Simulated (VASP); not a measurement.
Here is a VASP 6.6.1 calculation.

File INCAR:

```
SYSTEM = As4Se
PREC     = Accurate       ! precision mode
ENCUT    = 500            ! plane-wave cutoff, eV
EDIFF    = 1E-6           ! SCF threshold, eV
ISMEAR   = 0              ! smearing method
SIGMA    = 0.2            ! smearing width, eV
LREAL    = .False.        ! projectors in reciprocal space
LASPH    = .True.         ! aspherical terms in the spheres
NELM     = 120            ! most SCF steps
ALGO     = Normal         ! electronic algorithm
ISIF     = 2              ! what is computed and relaxed
LWAVE    = .False.        ! write WAVECAR
LCHARG   = .True.         ! write CHGCAR
GGA      = PE             ! functional
LELF     = .True.         ! ELF
LVHAR    = .True.       
NBANDS   = 21             ! bands
GGA_COMPAT= .False.
```

Contents of KPOINTS:

```
Automatic mesh
0
Gamma
  5 5 5
  0 0 0
```

POSCAR

```
As4Se
1.0
   -2.5881030525      2.5881030525      4.8460305057
    2.5881030525     -2.5881030525      4.8460305057
    2.5881030525      2.5881030525     -4.8460305057
As Se
4 1
Direct
    0.6260918600      0.6260918600      0.0000000000
    0.5000000000      0.0000000000      0.5000000000
    0.0000000000      0.5000000000      0.5000000000
    0.3739081400      0.3739081400      0.0000000000
    0.0000000000      0.0000000000      0.0000000000
```

Potentials or basis: VASP PAW PBE potentials, release 64 (As, Se).

Run with:

```console
$ cat potpaw_PBE.64/As/POTCAR potpaw_PBE.64/Se/POTCAR > POTCAR
$ mpirun -np 1 vasp_std > vasp.out
```

Predict the band gap on the k mesh.

zero (bands 13 and 14 overlap by 0.85 eV).

What does it give for the pressure?

0.3 GPa.

Estimate the largest force.

0.041 eV/Å.

Forces on the atoms (eV/Å):
```
As   0.000  0.000  0.041
As   0.000  0.000  0.000
As   0.000  0.000  0.000
As   0.000  0.000 -0.041
Se   0.000  0.000  0.000
```

The PBE single point behind this (5 atoms in its input) took 73 s on one MPI rank of Intel Xeon 8481C. The host was shared with other jobs, which can slow a run.
